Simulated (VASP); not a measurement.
# Ti: single point with r2SCAN

Crystal: Ti.

```
Ti
1.0
    -1.59997    1.59997    1.72305
     1.59997   -1.59997    1.72305
     1.59997    1.59997   -1.72305
Ti
1
Cartesian
  0.0000 0.0000 0.0000
```

This cell differs from its parent crystal: strain -0.025 along x and y, +0.050 along z.

| Item | Value |
| --- | --- |
| Program | VASP 6.6.1 |
| Task | single point |
| Functional | r2SCAN |
| Potentials or basis | VASP PAW PBE potentials, release 64 (Ti_sv) |
| Cutoff | 520 eV |
| k mesh | 20 × 20 × 20 |
| Occupations | gaussian, width 0.15 eV |
| Spin | no spin polarisation |

- Pressure: -2.1 GPa
- Band gap on the k mesh: zero (bands 6 and 7 overlap by 1.70 eV)

Stress tensor (GPa, compression positive):
```
-2.91  0.00  0.00
 0.00 -2.91  0.00
 0.00  0.00 -0.38
```

Levels at points of the mesh, in eV from the Fermi level:
```csv
k point,band 2,band 3,band 4,band 5,band 6,band 7,band 8,band 9,band 10,band 11
"(0.00, 0.00, 0.00)",-33.80,-33.80,-33.79,-6.32,0.95,0.95,1.50,2.49,3.12,17.12
"(0.50, 0.00, 0.00)",-34.46,-33.98,-33.79,-2.57,-0.09,0.74,2.49,3.26,4.32,8.80
"(0.50, 0.50, 0.00)",-34.45,-34.02,-33.83,-2.54,-0.76,1.26,3.25,3.36,4.40,9.36
"(0.50, 0.50, 0.50)",-34.30,-34.21,-34.21,-2.32,-2.13,3.97,4.05,4.05,7.17,9.36
```

It took 5.6 min on 1 thread of AMD EPYC 9R45 96-Core Processor (Zen 5), with other jobs on the host, peak memory 0.22 GiB.

Caveat: the cell differs from its parent crystal (strain -0.025 along x and y, +0.050 along z); the PAW data sets were made with another functional, which shifts forces and pressure a little.
